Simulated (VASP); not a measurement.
A run of VASP 6.6.1 is set up as follows.

File INCAR:

```
ALGO = Normal
EDIFF = 1E-8
ENCUT = 400
GGA = PS
GGA_COMPAT = False
ISIF = 2
ISMEAR = -1
LASPH = True
LCHARG = False
LEFG = True
LREAL = False
LWAVE = False
NBANDS = 19
NELM = 120
PREC = Accurate
SIGMA = 0.05
```

Contents of KPOINTS:

```
k-points
0
Gamma
  23 23 11
```

POSCAR

```
Zn
1.0
    2.6700000000      0.0000000000      0.0000000000
   -1.3350000000      2.3122878281      0.0000000000
    0.0000000000      0.0000000000      4.9660000000
Zn
2
Direct
    0.3333333333      0.6666666667      0.2500000000
    0.6666666667      0.3333333333      0.7500000000
```

Potentials or basis: VASP PAW PBE potentials, release 64 (Zn).

The run is started by

```console
$ cat potpaw_PBE.64/Zn/POTCAR > POTCAR
$ mpirun -np 1 vasp_std > vasp.out
```

(1) What does it give for the pressure?

(2) Estimate the band gap on the k mesh.

Results:

(1) -6.1 GPa.

(2) zero (bands 12 and 13 overlap by 4.66 eV).

Caveat: the cell stands under tension; without QUAD_EFG the Cq values of the log hold for a quadrupole moment of 1 mb, not for the nuclei; the PAW data sets were made with another functional, which shifts forces and pressure a little.

The VASP run behind this (2 atoms in its input) took 3.7 min (wall time) on one MPI rank of Intel Xeon 8481C. The host was shared with other jobs.
